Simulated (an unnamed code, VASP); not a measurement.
## SbTe2O in VASP and in the unnamed code

```
Sb Te O
1.0
     3.39901    0.00000    0.00000
     0.00000    3.39901    0.00000
     0.00000    0.00000    9.23928
Sb Te O
1 2 1
Direct
  0.00000 0.00000 0.50000
  0.50000 0.50000 0.24591
  0.50000 0.50000 0.75409
  0.00000 0.00000 0.00000
```

Change from the starting cell: species swapped into the FeNiPt2 type (P4/mmm, No. 123).

Alike in both runs: task single point; functional PBE; k mesh 6 × 6 × 2; occupations gaussian, width 0.1 eV; no spin polarisation.

|  | VASP | unnamed code |
| --- | --- | --- |
| version | VASP 6.6.1 | unnamed code |
| potentials or method | VASP PAW PBE potentials, release 64 (Sb, Te, O) | scalar-relativistic, plane waves, PAW |
| plane-wave cutoff (eV) | 520 | 420 |
| valence electrons in the cell | 23 | 53 |

```tsv
	VASP	unnamed code	unnamed code less VASP
gap on the k mesh at the Fermi level (eV)	none	none	-
pressure (GPa)	-6.5	-6.4	+0.15
traceless stress, the component that is largest in VASP (GPa)	-2.60	-2.63	-0.034
rms of the force components (eV/Å)	0.429	0.434	+0.0048
```

Atom by atom the forces differ by 0.005 eV/Å (rms over components). A gap of «none» marks a metal or a gap that the smearing closes. With one functional, cell and mesh, what is left measures potentials, basis and numerics. VASP's potentials hold 23 valence electrons a cell and the unnamed code's 53, so a difference there can come from the potentials and not from the codes.

Spin-orbit coupling is off throughout.

Cost of the runs:

- unnamed code: 1.6 s of wall time on 1 thread of an AMD EPYC 9R45 (Zen 5), started by `dft run input.yaml --threads 1 --pin off --max-ram 2560MiB --backend cpu --events-out ev --progress --plain --runs-dir out`.

Each run was timed once on a host shared with other jobs, which can slow it. A run may also have computed things that aren't shown. The unnamed code was a development build. These times show the scale of the cost.
